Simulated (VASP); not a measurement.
Crystal: KCl.

```
K Cl
1.0
     0.03679    3.14485    3.14485
     3.14485    0.03679    3.14485
     3.18164    3.18164    0.00000
K Cl
1 1
Direct
  0.00000 0.00000 0.00000
  0.50000 0.50000 0.50000
```

This cell differs from its parent crystal: shear xy strain +2.3%.

Base run:

| Property | Result |
| --- | --- |
| Program | VASP 6.6.1 |
| Functional | r2SCAN |
| Potentials or basis | VASP PAW PBE potentials, release 64 (K_sv, Cl) |
| Cutoff | 520 eV |
| k mesh | 8 × 8 × 8 |
| Occupations | gaussian, width 0.01 eV |
| Spin | no spin polarisation |

Its results: band gap on the k mesh 5.81 eV; pressure 0.0 GPa.

Problem. The run is repeated on the same cell with these changes: functional from r2SCAN to PBE; occupations from gaussian, width 0.01 eV to fermi-dirac, width 0.02 eV. What comes out?

Solution. Band gap on the k mesh 5.17 eV; pressure 0.8 GPa.

Caveats: the PAW data sets were made with another functional, which shifts forces and pressure a little (at least some runs).

A k mesh can miss the band edges.

Wall time of the runs with 2 atoms in the input: PBE single point, 53 s; r2SCAN single point, 3.6 min. They ran on one MPI rank of Intel Xeon Platinum 8559C (Emerald Rapids). The times give a sense of scale, and aren't a controlled comparison. The hosts were shared with other jobs, which can slow a run.
